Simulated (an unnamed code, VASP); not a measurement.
# Two plane-wave programs on Cu2O

POSCAR

```
Cu2O
1.0
    4.1611586922      0.0000000000      0.0000000000
    0.0000000000      4.1611586922      0.0000000000
    0.0000000000      0.0000000000      4.3940664123
Cu O
4 2
Direct
    0.2500000000      0.2500000000      0.7500000000
    0.7500000000      0.2500000000      0.2500000000
    0.2500000000      0.7500000000      0.2500000000
    0.7500000000      0.7500000000      0.7500000000
    0.5000000000      0.5000000000      0.5000000000
    0.0000000000      0.0000000000      0.0000000000
```

File INCAR.step1:

```
SYSTEM = Cu2O
PREC     = Accurate       ! precision mode
ENCUT    = 660            ! plane-wave cutoff, eV
ISMEAR   = 0              ! smearing method
SIGMA    = 0.01           ! smearing width, eV
LREAL    = .False.        ! projectors in reciprocal space
LASPH    = .True.         ! aspherical terms in the spheres
NELM     = 120            ! most SCF steps
NBANDS   = 37             ! bands
GGA      = PE             ! functional
ALGO     = Normal         ! electronic algorithm
EDIFF    = 1E-5           ! SCF threshold, eV
LWAVE    = .True.         ! write WAVECAR
LCHARG   = .False.        ! write CHGCAR
GGA_COMPAT= .False.
```

The input INCAR.step2:

```
SYSTEM = Cu2O
PREC     = Accurate       ! precision mode
ENCUT    = 660            ! plane-wave cutoff, eV
EDIFF    = 1E-6           ! SCF threshold, eV
ISMEAR   = 0              ! smearing method
SIGMA    = 0.01           ! smearing width, eV
LREAL    = .False.        ! projectors in reciprocal space
LASPH    = .True.         ! aspherical terms in the spheres
NELM     = 120            ! most SCF steps
ALGO     = Normal         ! electronic algorithm
ISIF     = 2              ! what is computed and relaxed
LWAVE    = .False.        ! write WAVECAR
LCHARG   = .False.        ! write CHGCAR
METAGGA  = R2SCAN         ! meta-GGA
LMIXTAU  = .True.       
NBANDS   = 37             ! bands
ISTART   = 1            
GGA_COMPAT= .False.
```

KPOINTS

```
Automatic mesh
0
Gamma
  6 6 6
  0 0 0
```

Input for the unnamed code:

```yaml
crystal:
  lattice:
    - [4.1611586922, 0.0, 0.0]
    - [0.0, 4.1611586922, 0.0]
    - [0.0, 0.0, 4.3940664123]
  atoms:
    - { symbol: Cu, position: [0.25, 0.25, 0.75] }
    - { symbol: Cu, position: [0.75, 0.25, 0.25] }
    - { symbol: Cu, position: [0.25, 0.75, 0.25] }
    - { symbol: Cu, position: [0.75, 0.75, 0.75] }
    - { symbol: O, position: [0.5, 0.5, 0.5] }
    - { symbol: O, position: [0.0, 0.0, 0.0] }
kpoints:
  mp_grid: { grid: [6, 6, 6] }
  band_path:
    path: [[0.0, 0.0, 0.0], [0.0, 0.5, 0.0], [0.5, 0.5, 0.0], [0.5, 0.5, 0.5]]
    npoints: 1
hamiltonian:
  xc: r2scan
scf:
  occupations: { method: fixed }
  n_extra_bands: 5
output:
  forces: true
  stress: true
  eigenvalues: true
```

Change from the starting cell: epitaxial_xy strain -2.0%.

Alike in both runs: task single point; functional r2SCAN; k mesh 6 × 6 × 6; no spin polarisation.

|  | VASP | unnamed code |
| --- | --- | --- |
| version | VASP 6.6.1 | unnamed code |
| potentials or method | VASP PAW PBE potentials, release 64 (Cu, O) | plane waves, PAW |
| plane-wave cutoff (eV) | 660 | 500 |
| occupations | gaussian, width 0.01 eV | fixed |
| valence electrons in the cell | 56 | 88 |

The unnamed code gave:

| Quantity | Value |
| --- | --- |
| gap on the k mesh at the Fermi level (eV) | 0.75 |
| pressure (GPa) | 0.6 |
| traceless stress, the component that is largest in VASP (GPa) | -0.64 |

Task: Which values does VASP return?

Result: gap on the k mesh at the Fermi level (eV): 0.75; pressure (GPa): 1.6; traceless stress, the component that is largest in VASP (GPa): -0.60.

VASP's potentials were made for PBE, not for r2SCAN. VASP's potentials hold 56 valence electrons a cell and the unnamed code's 88, so a difference there can come from the potentials and not from the codes.

Run times:

|  | unnamed code | VASP |
| --- | --- | --- |
| wall time | 7.7 s | not given |
| run on | 2 threads | 1 core |
| processor | AMD EPYC 7R13 (Zen 3) | Intel Xeon 8259CL |
| launch command | `dft run input.yaml --threads 2 --pin off --max-ram 20275MiB --backend cpu --events-out ev --progress --plain --runs-dir out` | `mpirun -np 1 vasp_std > vasp.out` |

Each run was timed once on a shared host, so it is rough. A time includes anything else that the run computed. The unnamed code was a development build.
